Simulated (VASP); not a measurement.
Al: single point with r2SCAN

Crystal: Al.

```xyz
1
Lattice="1.9953 1.9953 0.0000 -1.9953 1.9953 0.0000 0.0000 1.9953 1.9953" Properties=species:S:1:pos:R:3 pbc="T T T"
Al    0.0000    0.0000    0.0000
```

| Item | Value |
| --- | --- |
| Program | VASP 6.6.1 |
| Task | single point |
| Functional | r2SCAN |
| Potentials or basis | VASP PAW PBE potentials, release 64 (Al) |
| Cutoff | 550 eV |
| k mesh | 14 × 14 × 14 |
| Occupations | fermi-dirac, width 0.1 eV |
| Spin | no spin polarisation |
| Dipole correction | no |
| Further INCAR settings | ALGO = Normal; EDIFF = 1e-06; NBANDS = 8 |

* Pressure: -0.3 GPa
* Band gap on the k mesh: zero (an odd number of electrons rules out a gap without spin polarisation)

Levels at points of the mesh, in eV from the Fermi level:
```csv
k point,band 1,band 2,band 3,band 4
"(0.00, 0.00, 0.00)",-12.09,13.56,13.56,13.56
"(0.50, 0.00, 0.00)",-5.14,-4.57,12.28,12.28
"(0.50, 0.50, 0.00)",-3.24,-1.65,5.49,6.21
```

Run time: 26 s on 1 thread of Intel Xeon 8481C, on a shared host, peak memory 0.14 GiB.

Caveat: the PAW data sets were made with another functional, which shifts forces and pressure a little.
